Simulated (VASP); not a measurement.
Write the native input for VASP 6.6.1 that does the following.

```yaml
Task: single point
Functional: r2SCAN
Potentials_or_basis: VASP PAW PBE potentials, release 64 (Zr_sv)
Cutoff: 520 eV
k_mesh: 9 × 9 × 9
Occupations: fermi-dirac, width 0.05 eV
Spin: collinear spin
Starting_moments: "[1.431, 1.431] μB"
Dipole_correction: no
Further_INCAR_settings: ALGO = Normal; EDIFF = 1e-07; NBANDS = 23
```

Crystal: Zr.

```
Zr
1.0
     0.00000    3.28483    3.28483
     3.28483    0.00000    3.28483
     3.28483    3.28483    0.00000
Zr
2
Cartesian
  0.8212 0.8212 0.8212
  5.7485 5.7485 5.7485
```

This isn't the form of Zr at room conditions, which is hcp.

These files were run (other wordings do the same):

POSCAR

```
Zr
1.0
    0.0000000000      3.2848338265      3.2848338265
    3.2848338265      0.0000000000      3.2848338265
    3.2848338265      3.2848338265      0.0000000000
Zr
2
Direct
    0.1250000000      0.1250000000      0.1250000000
    0.8750000000      0.8750000000      0.8750000000
```

INCAR.step1

```
PREC = Accurate
ENCUT = 520
ISMEAR = -1
SIGMA = 0.05
LREAL = F
LASPH = T
NELM = 150
ISPIN = 2
MAGMOM = 1.431 1.431
LMAXMIX = 4
NBANDS = 23
GGA = PE
ALGO = Normal
EDIFF = 1E-4
LWAVE = T
LCHARG = F
```

INCAR.step2

```
PREC = Accurate
ENCUT = 520
EDIFF = 1E-7
ISMEAR = -1
SIGMA = 0.05
LREAL = F
LASPH = T
NELM = 150
ALGO = Normal
ISIF = 2
LWAVE = F
LCHARG = F
ISPIN = 2
MAGMOM = 1.431 1.431
LORBIT = 11
LMAXMIX = 4
METAGGA = R2SCAN
LMIXTAU = T
NBANDS = 23
ISTART = 1
```

KPOINTS

```
Automatic mesh
0
Gamma
  9 9 9
```

Potentials or basis: VASP PAW PBE potentials, release 64 (Zr_sv).

The run is started by

```console
$ cat potpaw_PBE.64/Zr_sv/POTCAR > POTCAR
$ cp INCAR.step1 INCAR
$ mpirun -np 1 vasp_std > vasp.out
$ cp INCAR.step2 INCAR
$ mpirun -np 1 vasp_std > vasp.out
```

Results of the run:

```
Pressure                                              : 1.1 GPa
Net moment                                            : 4.36 μB per cell
Site moments                                          : Zr +1.51 μB
Valence electrons inside the program's atomic spheres : Zr 9.94
```

Caveat: the PAW data sets were made with another functional, which shifts forces and pressure a little.

It took 7.5 min on 1 thread of Intel(R) Xeon(R) Platinum 8488C (Sapphire Rapids) (shared host), peak memory 0.3 GiB.
